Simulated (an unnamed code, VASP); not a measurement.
MgO in VASP and in the unnamed code

POSCAR

```
MgO
1.0
    3.2882171868      0.0000000001      0.0000000000
   -1.6441085934      2.8476796169      0.0000000000
    0.0000000000      0.0000000000      5.0343664111
Mg O
2 2
Direct
    0.3333333333      0.6666666667     -0.0098385153
    0.6666666667      0.3333333333      0.4901614847
    0.3333333333      0.6666666667      0.3848385153
    0.6666666667      0.3333333333      0.8848385153
```

INCAR.step1

```
SYSTEM = MgO
PREC = Accurate ; ENCUT = 520
ISMEAR = 0 ; SIGMA = 0.01
LREAL = .FALSE. ; LASPH = .TRUE.
NELM = 80 ; NBANDS = 16
GGA = PE ; ALGO = Normal
EDIFF = 1E-4 ; LWAVE = .TRUE.
LCHARG = .FALSE.
```

INCAR.step2

```
SYSTEM = MgO
PREC = Accurate ; ENCUT = 520
EDIFF = 1E-6 ; ISMEAR = 0
SIGMA = 0.01 ; LREAL = .FALSE.
LASPH = .TRUE. ; NELM = 80
ALGO = Normal ; ISIF = 2
LWAVE = .FALSE. ; LCHARG = .FALSE.
METAGGA = R2SCAN ; LMIXTAU = .TRUE.
NBANDS = 16 ; ISTART = 1
```

Contents of KPOINTS:

```
Automatic mesh
0
G
  12 12 6
  0 0 0
```

Input for the unnamed code:

```yaml
crystal:
  lattice:
    - [3.2882171868, 1.0e-10, 0.0]
    - [-1.6441085934, 2.8476796169, 0.0]
    - [0.0, 0.0, 5.0343664111]
  atoms:
    - { symbol: Mg, position: [0.3333333333, 0.6666666667, -0.0098385153] }
    - { symbol: Mg, position: [0.6666666667, 0.3333333333, 0.4901614847] }
    - { symbol: O, position: [0.3333333333, 0.6666666667, 0.3848385153] }
    - { symbol: O, position: [0.6666666667, 0.3333333333, 0.8848385153] }
kpoints:
  mp_grid: { grid: [12, 12, 6] }
  band_path:
    path:
      - [0.0, 0.0, 0.0]
      - [0.5, 0.0, 0.0]
      - [0.3333333333, 0.3333333333, 0.0]
      - [0.0, 0.0, 0.5]
      - [0.5, 0.0, 0.5]
      - [0.3333333333, 0.3333333333, 0.5]
    npoints: 1
hamiltonian:
  xc: r2scan
scf:
  occupations: { method: fixed }
  n_extra_bands: 5
output:
  forces: true
  stress: true
  eigenvalues: true
```

Alike in both runs: task single point; functional r2SCAN; k mesh 12 × 12 × 6; no spin polarisation.

```csv
,VASP,unnamed code
version,VASP 6.6.1,unnamed code
potentials or method,"VASP PAW PBE potentials, release 64 (Mg, O)","plane waves, PAW"
plane-wave cutoff (eV),520,500
occupations,"gaussian, width 0.01 eV",fixed
valence electrons in the cell,16,32
```

```tsv
	VASP	unnamed code	unnamed code less VASP
gap on the k mesh at the Fermi level (eV)	4.21	4.22	+0.015
pressure (GPa)	-0.5	0.0	+0.56
```

VASP's potentials were made for PBE, not for r2SCAN. VASP's potentials hold 16 valence electrons a cell and the unnamed code's 32, so a difference there can come from the potentials and not from the codes.

Time and hardware:

|  | VASP | unnamed code |
| --- | --- | --- |
| wall time | not given | 17 s |
| run on | 1 core | 2 threads |
| processor | Intel Xeon Platinum 8375C (Ice Lake) | Arm Neoverse N1 |
| launch command | `mpirun -np 1 vasp_std > vasp.out` | `dft run input.yaml --threads 2 --pin off --max-ram 2211MiB --backend cpu --events-out ev --progress --plain --runs-dir out` |

Each time is that of a single run on a host shared with other jobs, which can slow it. A run may also have computed things that aren't shown. The unnamed code was a development build. These times show the scale of the cost.
